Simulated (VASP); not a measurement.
Input of a VASP 6.6.1 run:

File INCAR:

```
ALGO = Normal
EDIFF = 1E-6
ENCUT = 520
GGA = PE
ISIF = 2
ISMEAR = 0
LASPH = True
LCHARG = False
LREAL = False
LWAVE = False
NBANDS = 15
NELM = 100
PREC = Accurate
SIGMA = 0.1
```

Contents of KPOINTS:

```
k-points
0
Gamma
  6 12 12
```

POSCAR

```
Fe
1.0
    0.0000000000      3.5570000000      3.5570000000
    1.7785000000      0.0000000000      1.7785000000
    1.7785000000      1.7785000000      0.0000000000
Fe
2
Direct
    0.0000000000      0.0000000000      0.0000000000
    0.5000000000      0.0000000000      0.0000000000
```

Potentials or basis: VASP PAW PBE potentials, release 64 (Fe).

Launch:

```sh
$ cat potpaw_PBE.64/Fe/POTCAR > POTCAR
$ mpirun -np 1 vasp_std > vasp.out
```

(1) What does it give for the pressure?

(2) Predict the band gap on the k mesh.

Results:

(1) -21.8 GPa.

(2) zero (bands 8 and 9 overlap by 1.47 eV).

Caveat: the cell stands under tension; the run has no spin polarisation.

The PBE single point behind this (2 atoms in its input) took 40 s (wall time) on one MPI rank of Intel Xeon 8259CL. The host was shared with other jobs, which can slow a run.
